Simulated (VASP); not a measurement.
Write the native input for VASP 6.6.1 that does the following.

* Task: single point
* Functional: PBE
* Potentials or basis: VASP PAW PBE potentials, release 64 (Ga_d, Te, O)
* Cutoff: 600 eV
* k mesh: 3 × 3 × 2
* Occupations: gaussian, width 0.15 eV
* Spin: no spin polarisation
* Dipole correction: no
* Further INCAR settings: ALGO = Normal; EDIFF = 1e-06; NBANDS = 30

The structure of Ga2Te2O lies in POSCAR:

```
Ga2Te2O
1.0
    4.6404347678      0.0000000000      0.0000000000
   -2.3202173839      4.0187343935      0.0000000000
    0.0000000000      0.0000000000      6.6069903540
Ga Te O
2 2 1
Direct
    0.3333333333      0.6666666667      0.8231409740
    0.3333333333      0.6666666667      0.2074158565
    0.0000000000      0.0000000000      0.7119912685
    0.0000000000      0.0000000000      0.2355552864
    0.6666666667      0.3333333333      0.2210280046
```

The cell was generated, and may not be a known phase.

One way to write it, as run:

INCAR

```
SYSTEM = Ga2Te2O
ALGO = Normal
EDIFF = 1E-6
ENCUT = 600
GGA = PE
GGA_COMPAT = .FALSE.
ISIF = 2
ISMEAR = 0
LASPH = .TRUE.
LCHARG = .FALSE.
LREAL = .FALSE.
LWAVE = .FALSE.
NBANDS = 30
NELM = 120
PREC = Accurate
SIGMA = 0.15
```

KPOINTS

```
k-points
0
G
  3 3 2
  0 0 0
```

Potentials or basis: VASP PAW PBE potentials, release 64 (Ga_d, Te, O).

Run with:

```console
$ cat potpaw_PBE.64/Ga_d/POTCAR potpaw_PBE.64/Te/POTCAR potpaw_PBE.64/O/POTCAR > POTCAR
$ mpirun -np 1 vasp_std > vasp.out
```

Results of the run:

| Property | Result |
| --- | --- |
| Pressure | 0.0 GPa |
| Largest force | 0.009 eV/Å |
| Band gap on the k mesh | zero (bands 22 and 23 overlap by 1.35 eV) |

Caveat: the k points lie up to 0.52 Å⁻¹ apart, too coarse for converged energies and pressures of a metal; spin-orbit coupling is left out, which moves the levels of the heavy elements.

Wall time 55 s on 1 thread of Intel(R) Xeon(R) Processor (Emerald Rapids), with other jobs on the host, peak memory 0.28 GiB.
